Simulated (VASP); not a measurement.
Set up this calculation in VASP 6.6.1, as the native input.

* Task: single point
* Functional: PBE
* Potentials or basis: VASP PAW PBE potentials, release 64 (Pa, Br)
* Cutoff: 520 eV
* k mesh: 8 × 8 × 8
* Occupations: gaussian, width 0.05 eV
* Spin: collinear spin
* Starting moments: [2.0, 0.0, 0.0] μB
* Hubbard terms: Pa f U = 3.0 eV
* Dipole correction: no
* Further INCAR settings: ALGO = Normal; EDIFF = 1e-07; NBANDS = 24

The structure of PaBr2 lies in POSCAR:

```
PaBr2
1.0
    0.0000000000      3.7418117634      3.7418117634
    3.7418117634      0.0000000000      3.7418117634
    3.7418117634      3.7418117634      0.0000000000
Pa Br
1 2
Direct
    0.0000000000      0.0000000000      0.0000000000
    0.2500000000      0.2500000000      0.2500000000
    0.7500000000      0.7500000000      0.7500000000
```

The input as run:

INCAR

```
PREC = Accurate
ENCUT = 520
EDIFF = 1E-7
ISMEAR = 0
SIGMA = 0.05
LREAL = False
LASPH = True
NELM = 150
ALGO = Normal
ISIF = 2
LWAVE = False
LCHARG = True
ISPIN = 2
MAGMOM = 2 0 0
LORBIT = 11
LMAXMIX = 6
LDAU = True
LDAUTYPE = 2
LDAUL = 3 -1
LDAUU = 3 0
LDAUJ = 0 0
LDAUPRINT = 1
GGA = PE
LELF = True
LVHAR = True
NBANDS = 24
```

KPOINTS

```
regular mesh
0
Gamma
  8 8 8
```

Potentials or basis: VASP PAW PBE potentials, release 64 (Pa, Br).

Run with:

```console
$ cat potpaw_PBE.64/Pa/POTCAR potpaw_PBE.64/Br/POTCAR > POTCAR
$ mpirun -np 1 vasp_std > vasp.out
```

Results of the run:

* Pressure: -1.8 GPa
* Band gap on the k mesh: zero (filled and empty bands overlap)
* Net moment: 2.99 μB per cell
* Site moments: Pa +2.46; Br -0.01 μB
* Valence electrons inside the program's atomic spheres: Pa 10.50; Br 4.88

Caveat: spin-orbit coupling is left out, which moves the levels of the heavy elements.

It took 2.4 min on 1 thread of AMD EPYC 9R45 96-Core Processor (Zen 5) (shared host), peak memory 0.33 GiB.
